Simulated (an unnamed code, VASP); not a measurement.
One calculation of Ba, two programs

File INCAR:

```
SYSTEM = Ba
  PREC = Accurate
  ENCUT = 520
  EDIFF = 1E-6
  ISMEAR = -1
  SIGMA = 0.05
  LREAL = .FALSE.
  LASPH = .TRUE.
  NELM = 60
  ALGO = Normal
  ISIF = 2
  LWAVE = .FALSE.
  LCHARG = .TRUE.
  GGA = PS
  LELF = .TRUE.
  LVHAR = .TRUE.
  NBANDS = 17
```

The input KPOINTS:

```
regular mesh
0
G
  9 9 9
  0 0 0
```

Contents of POSCAR:

```
Ba
1.0
    0.0000000000      3.4101989255      3.4101989255
    3.4101989255      0.0000000000      3.4101989255
    3.4101989255      3.4101989255      0.0000000000
Ba
2
Direct
   -0.1250000000     -0.1250000000     -0.1250000000
    0.1250000000      0.1250000000      0.1250000000
```

Input for the unnamed code:

```yaml
crystal:
  lattice:
    - [0.0, 3.4101989255, 3.4101989255]
    - [3.4101989255, 0.0, 3.4101989255]
    - [3.4101989255, 3.4101989255, 0.0]
  atoms:
    - { symbol: Ba, position: [-0.125, -0.125, -0.125] }
    - { symbol: Ba, position: [0.125, 0.125, 0.125] }
kpoints:
  mp_grid: { grid: [9, 9, 9] }
scf:
  occupations: { method: fermi_dirac, width: 0.05 }
hamiltonian:
  xc: pbesol
  pseudopotentials: { kind: paw }
output:
  forces: true
  stress: true
  eigenvalues: true
  populations: true
```

Change from the starting cell: volume scaled by 0.78, PAW files.

Alike in both runs: task single point; functional PBEsol; k mesh 9 × 9 × 9; occupations fermi-dirac, width 0.05 eV; no spin polarisation.

|  | VASP | unnamed code |
| --- | --- | --- |
| version | VASP 6.6.1 | unnamed code |
| potentials or method | VASP PAW PBE potentials, release 64 (Ba_sv) | PAW with the unnamed code's default frozen-core files, scalar-relativistic |
| plane-wave cutoff (eV) | 520 | 420 |
| valence electrons in the cell | 20 | 20 |

|  | VASP | unnamed code | unnamed code less VASP |
| --- | --- | --- | --- |
| pressure (GPa) | 10.1 | 7.9 | -2.11 |

VASP's potentials were made for PBE, not for PBEsol. The functional is the same, so the differences come from potentials, cutoffs and numerics.

Neither program's run includes spin-orbit coupling.

Run times:

|  | unnamed code | VASP |
| --- | --- | --- |
| wall time | 3.7 s | not given |
| run on | 1 thread | 1 core |
| processor | Arm Neoverse V1 | Intel Xeon Platinum 8259CL (Skylake/Cascade Lake) |
| launch command | `dft run input.yaml --threads 1 --pin off --max-ram 2048MiB --backend cpu --events-out ev --progress --plain --runs-dir out` | `mpirun -np 1 vasp_std > vasp.out` |

Each time is that of a single run on a shared host, so it is rough. A time includes anything else that the run computed. The unnamed code was a development build. These times show the scale of the cost.
